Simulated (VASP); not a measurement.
# SrAlO (P-6m2) in VASP: further runs

Runs on SrAlO. Level: PBE. Tasks: relaxation of cell and atoms, single point.

All numbers are computed with VASP 6.6.1; they aren't measurements. Logs are shortened: lines on timing, memory, paths and dates and some standing lists are left out, and cuts for length are marked.

**1. The cell of the first run**

Symmetry: P-6m2, No. 187, hexagonal system. The conventional cell has a = 4.175 Å, b = 4.175 Å, c = 4.050 Å, α = 90.00°, β = 90.00°, γ = 120.00°. Within 4.2 Å of Sr (site symmetry -6m2) lie 6 O at 3.15 Å and 6 Al at 3.15 Å and 8 Sr at 4.05 to 4.18 Å. Within 3.2 Å of Al (site symmetry -6m2) lie 3 O at 2.41 Å and 6 Sr at 3.15 Å. O (site symmetry -6m2) has 3 Al at 2.41 Å and 6 Sr at 3.15 Å within 3.2 Å.

The cell was generated, and may not be a known phase.

**2. Relaxation of cell and atoms, PBE**

File INCAR:

```
PREC = Accurate
ENCUT = 600
EDIFF = 1E-7
ISMEAR = 0
SIGMA = 0.2
LREAL = False
LASPH = True
NELM = 120
ALGO = Normal
ISIF = 3
LWAVE = False
LCHARG = False
GGA = PE
IBRION = 2
NSW = 36
EDIFFG = -0.08
GGA_COMPAT = False
NELMIN = 4
```

File KPOINTS:

```
Automatic mesh
0
Gamma
  5 5 5
```

File POSCAR:

```
SrAlO
1.0
    4.1752987800      0.0000000000      0.0000000000
   -2.0876493900      3.6159148100      0.0000000000
    0.0000000000      0.0000000000      4.0497418900
Sr Al O
1 1 1
Direct
    0.3333333300      0.6666666700      0.0000000000
    0.0000000000      0.0000000000      0.5000000000
    0.6666666700      0.3333333300      0.5000000000
```

Potentials or basis: VASP PAW PBE potentials, release 64 (Sr_sv, Al, O).

The run is started by

```sh
$ cat potpaw_PBE.64/Sr_sv/POTCAR potpaw_PBE.64/Al/POTCAR potpaw_PBE.64/O/POTCAR > POTCAR
$ mpirun -np 1 vasp_std > vasp.out
```

OUTCAR:

```text
PREC = Accurate
   ENCUT = 600
   EDIFF = 1E-7
   ISMEAR = 0
   LREAL = False
   LASPH = True
   NELM = 120
   ISIF = 3
   GGA = PE
   IBRION = 2
   NSW = 36
   EDIFFG = -0.08
   NELMIN = 4

 ion  position               nearest neighbor table
   1  0.333  0.667  0.000-   3 3.15   3 3.15   2 3.15   2 3.15   3 3.15   3 3.15   2 3.15   2 3.15
                             2 3.15   2 3.15   3 3.15   3 3.15
   2  0.000  0.000  0.500-   3 2.41   3 2.41   3 2.41   1 3.15   1 3.15   1 3.15   1 3.15   1 3.15
                             1 3.15
   3  0.667  0.333  0.500-   2 2.41   2 2.41   2 2.41   1 3.15   1 3.15   1 3.15   1 3.15   1 3.15
                             1 3.15

  LATTYP: Found a hexagonal cell.
 ALAT       =     4.1752987800
 C/A-ratio  =     0.9699286454

  Lattice vectors:

 A1 = (   4.1752987800,   0.0000000000,   0.0000000000)
 A2 = (  -2.0876493900,   3.6159148100,   0.0000000000)
 A3 = (   0.0000000000,   0.0000000000,   4.0497418900)

Analysis of symmetry for initial positions (statically):
=====================================================================
 Subroutine PRICEL returns:
 Original cell was already a primitive cell.

 Routine SETGRP: Setting up the symmetry group for a
 hexagonal supercell.

 Subroutine GETGRP returns: Found 12 space group operations
 (whereof 12 operations were pure point group operations)
 out of a pool of 24 trial point group operations.

The static configuration has the point symmetry D_3h.

Analysis of symmetry for dynamics (positions and initial velocities):
=====================================================================
 Subroutine PRICEL returns:
 Original cell was already a primitive cell.

 Routine SETGRP: Setting up the symmetry group for a
 hexagonal supercell.

 Subroutine GETGRP returns: Found 12 space group operations
 (whereof 12 operations were pure point group operations)
 out of a pool of 24 trial point group operations.

The dynamic configuration has the point symmetry D_3h.

 Subroutine INISYM returns: Found 12 space group operations
 (whereof 12 operations are pure point group operations),
 and found     1 'primitive' translations

----------------------------------------------------------------------------------------

                                     Primitive cell

  volume of cell :      61.1411

  direct lattice vectors                    reciprocal lattice vectors
     4.175298780  0.000000000  0.000000000     0.239503818  0.138277594  0.000000000
    -2.087649390  3.615914810  0.000000000     0.000000000  0.276555188  0.000000000
     0.000000000  0.000000000  4.049741890     0.000000000  0.000000000  0.246929317

  length of vectors
     4.175298780  4.175298778  4.049741890     0.276555188  0.276555188  0.246929317

  position of ions in fractional coordinates (direct lattice)
     0.333333330  0.666666670  0.000000000
     0.000000000  0.000000000  0.500000000
     0.666666670  0.333333330  0.500000000

  ion indices of the primitive-cell ions
   primitive index   ion index
                 1           1
                 2           2
                 3           3

----------------------------------------------------------------------------------------

 KPOINTS: Automatic mesh

Automatic generation of k-mesh.
 Grid dimensions read from file:
 generate k-points for:    5    5    5

 Generating k-lattice:

  Cartesian coordinates                     Fractional coordinates (reciprocal lattice)
     0.047900764  0.027655519  0.000000000     0.200000000  0.000000000  0.000000000
     0.000000000  0.055311038  0.000000000     0.000000000  0.200000000  0.000000000
     0.000000000  0.000000000  0.049385863     0.000000000  0.000000000  0.200000000

  Length of vectors
     0.055311038  0.055311038  0.049385863

  Shift w.r.t. Gamma in fractional coordinates (k-lattice)
     0.000000000  0.000000000  0.000000000

 Subroutine IBZKPT returns following result:
 ===========================================

 Found     15 irreducible k-points:

 Following reciprocal coordinates:
            Coordinates               Weight
  0.000000  0.000000  0.000000      1.000000
  0.200000 -0.000000  0.000000      6.000000
  0.400000  0.000000  0.000000      6.000000
  0.200000  0.200000  0.000000      6.000000
  0.400000  0.200000  0.000000      6.000000
  0.000000  0.000000  0.200000      2.000000
  0.200000 -0.000000  0.200000     12.000000
  0.400000  0.000000  0.200000     12.000000
  0.200000  0.200000  0.200000     12.000000
  0.400000  0.200000  0.200000     12.000000
  0.000000  0.000000  0.400000      2.000000
  0.200000 -0.000000  0.400000     12.000000
  0.400000  0.000000  0.400000     12.000000
  0.200000  0.200000  0.400000     12.000000
  0.400000  0.200000  0.400000     12.000000
   k-points           NKPTS =     15   k-points in BZ     NKDIM =     15   number of bands    NBANDS=     13
   number of dos      NEDOS =    301   number of ions     NIONS =      3
   total plane-waves  NPLWV =  41472
   dimension x,y,z NGX =    36 NGY =   36 NGZ =   32
   dimension x,y,z NGXF=    72 NGYF=   72 NGZF=   64
   ions per type =               1   1   1
   NGX,Y,Z   is equivalent  to a cutoff of  14.33, 14.33, 13.14 a.u.
   NGXF,Y,Z  is equivalent  to a cutoff of  28.67, 28.67, 26.27 a.u.
 SYSTEM =  unknown system
   PREC   = accura    normal or accurate (medium, high low for compatibility)
   ISTART =      0    job   : 0-new  1-cont  2-samecut
   ICHARG =      2    charge: 1-file 2-atom 10-const
   ISPIN  =      1    spin polarized calculation?
   LNONCOLLINEAR =      F non collinear calculations
   LSORBIT =      F    spin-orbit coupling
   LASPH  =      T    aspherical Exc in radial PAW
   ENCUT  =  600.0 eV  44.10 Ry    6.64 a.u.   8.34  8.34  8.09*2*pi/ulx,y,z
   NELM   =    120;   NELMIN=  4; NELMDL= -5     # of ELM steps
   EDIFF  = 0.1E-06   stopping-criterion for ELM
   LREAL  =      F    real-space projection
   EDIFFG = -.8E-01   stopping-criterion for IOM
   NSW    =     36    number of steps for IOM
   IBRION =      2    ionic relax: 0-MD 1-quasi-New 2-CG
   NFREE  =      1    steps in history (QN), initial steepest desc. (CG)
   ISIF   =      3    stress and relaxation
   ISYM   =      2    0-nonsym 1-usesym 2-fastsym
   POTIM  = 0.5000    time-step for ionic-motion
   TEBEG  =    0.0;   TEEND  =   0.0 temperature during run
   PSTRESS=    0.0 pullay stress
   NELECT =      19.0000    total number of electrons
   NUPDOWN=      -1.0000    fix difference up-down
   EMIN   =  10.00;   EMAX   =-10.00  energy-range for DOS
   EFERMI =   0.00;   METHOD = LEGACY
   ISMEAR =     0;   SIGMA  =   0.20  broadening in eV -4-tet -1-fermi 0-gaus
   EFERMI_NEDOS =   21; number of points for ismear=-14 and -15
   IALGO  =     38    algorithm
   IMIX   =      4    mixing-type and parameters
     AMIX     =   0.40;   BMIX     =  1.00
     AMIX_MAG =   1.60;   BMIX_MAG =  1.00
  volume/ion in A,a.u.               =      20.38       137.53
  Fermi-wavevector in a.u.,A,eV,Ry     =   1.108873  2.095465 16.729704  1.229599
  Thomas-Fermi vector in A             =   2.245405
   LORBIT       =      0    0 simple, 1 ext, 2 COOP (PROOUT), +10 PAW based schemes
   GGA     = PE    functional components
   LHFCALC =     F    Hartree Fock is set to
   AEXX    =    0.0000 exact exchange contribution
   IVDW    =     0    specifies the selected vdW correction
   LEPSILON=     F    determine dielectric tensor
   LRPA    =     F    only Hartree local field effects (RPA)
 conjugate gradient relaxation of ions
 non-spin polarized calculation
 Gauss-broadening in eV      SIGMA  =   0.20
  energy-cutoff  :      600.00
  volume of cell :       61.14
 maximum number of plane-waves:      2075
 NGX is ok and might be reduce to    36
   NGX = 17   NGY = 17   NGZ = 17

--------------------------------------- Ionic step        1  -------------------------------------------

 number of electron      19.0000004 magnetization

 Free energy of the ion-electron system (eV)
  ---------------------------------------------------
  ext. energy  EPLUGINS =         0.00000000
  ---------------------------------------------------
  free energy    TOTEN  =       -12.75657357 eV

  energy without entropy =      -12.73368891  energy(sigma->0) =      -12.74513124

------------------------ aborting loop because EDIFF is reached ----------------------------------------

  FORCE on cell =-STRESS in cart. coord.  units (eV):
  Direction    XX          YY          ZZ          XY          YZ          ZX
  --------------------------------------------------------------------------------------
  -------------------------------------------------------------------------------------
  Total       -1.3859875     -1.3859875      1.3971954      0.0000000     -0.0000000      0.0000000
  in kB      -36.3192441    -36.3192440     36.6129427      0.0000000     -0.0000000      0.0000000
  external PRESSURE =     -12.0085151 kB  Pullay stress =       0.0000000 kB
[... 244 lines left out ...]
  energy  without entropy=      -13.0109610491  energy(sigma->0) =      -13.02996866

--------------------------------------- Ionic step        8  -------------------------------------------

 number of electron      19.0000008 magnetization

 Free energy of the ion-electron system (eV)
  ---------------------------------------------------
  ext. energy  EPLUGINS =         0.00000000
  ---------------------------------------------------
  free energy    TOTEN  =       -13.05059881 eV

  energy without entropy =      -13.01136100  energy(sigma->0) =      -13.03097991

 E-fermi :   4.4508     XC(G=0):  -9.3905

 val. band max:        4.4500748314   @ k =   0.4000   0.2000   0.4000
 cond. band min:       4.4782308538   @ k =   0.4000   0.2000   0.2000
 fundamental gap:      0.0281560224
 Fermi energy:         4.4508459946

 k-point     1 :       0.0000    0.0000    0.0000
  band No.  band energies     occupation
      1     -31.1544      2.00000
      2     -14.4450      2.00000
      3     -13.3253      2.00000
      4     -12.9161      2.00000
      5     -12.9161      2.00000
      6      -0.0866      2.00000
      7      -0.0866      2.00000
      8       0.0116      2.00000
      9       0.2761      2.00000
     10       4.3222      1.63708
     11       7.0514      0.00000
     12       7.6369      0.00000
     13       7.6369      0.00000
[... 252 lines left out ...]
  FREE ENERGIE OF THE ION-ELECTRON SYSTEM (eV)
  ---------------------------------------------------
  free  energy   TOTEN  =       -13.0505988132 eV

  energy  without entropy=      -13.0113610004  energy(sigma->0) =      -13.03097991

 reached required accuracy - stopping structural energy minimisation
```

Wall time 2 min (1 thread of Intel Xeon 8481C, shared host); peak memory 0.22 GiB.

What came out:

* Free energy: -13.0506 eV
* Relaxed volume: 20.27 Å³/atom
* Relaxed cell: a = 3.734 Å, b = 3.734 Å, c = 5.035 Å, α = 90.00°, β = 90.00°, γ = 120.00°
* Space group after relaxing (to 0.1 Å): P-6m2 (No. 187)
* Energy gained by relaxing: 98.0 meV/atom
* Ionic steps: 8
* Pressure after relaxing: -0.4 GPa
* Band gap on the k mesh: zero (an odd number of electrons rules out a gap without spin polarisation)

Step by step:
| step | energy change (eV) | largest force (eV/Å) | pressure (GPa) | volume (Å³) |
| --- | --- | --- | --- | --- |
| 1 | 0.0000 | 0.0000 | -1.20 | 61.14 |
| 2 | -0.0811 | 0.0000 | 0.21 | 59.76 |
| 3 | -0.1601 | 0.0000 | 4.42 | 56.19 |
| 4 | -0.2114 | 0.0000 | 3.24 | 57.24 |
| 5 | -0.2883 | 0.0000 | 0.22 | 60.19 |
| 6 | -0.2924 | 0.0000 | -0.52 | 60.97 |
| 7 | -0.2924 | 0.0000 | -0.61 | 61.06 |
| 8 | -0.2940 | 0.0000 | -0.42 | 60.82 |

Final structure:
```
Sr Al O
1.0
     3.73442    0.00000    0.00000
    -1.86721    3.23410    0.00000
     0.00000    0.00000    5.03545
Sr Al O
1 1 1
Direct
  0.33333 0.66667 0.00000
  0.00000 0.00000 0.50000
  0.66667 0.33333 0.50000
```

Caveat: a cell axis changed by over 15 % at a fixed basis, so the end point is rough.

(Part 1 of 2 ends here.)

The gap in the log of VASP goes by the Fermi energy; the results here count the filled bands.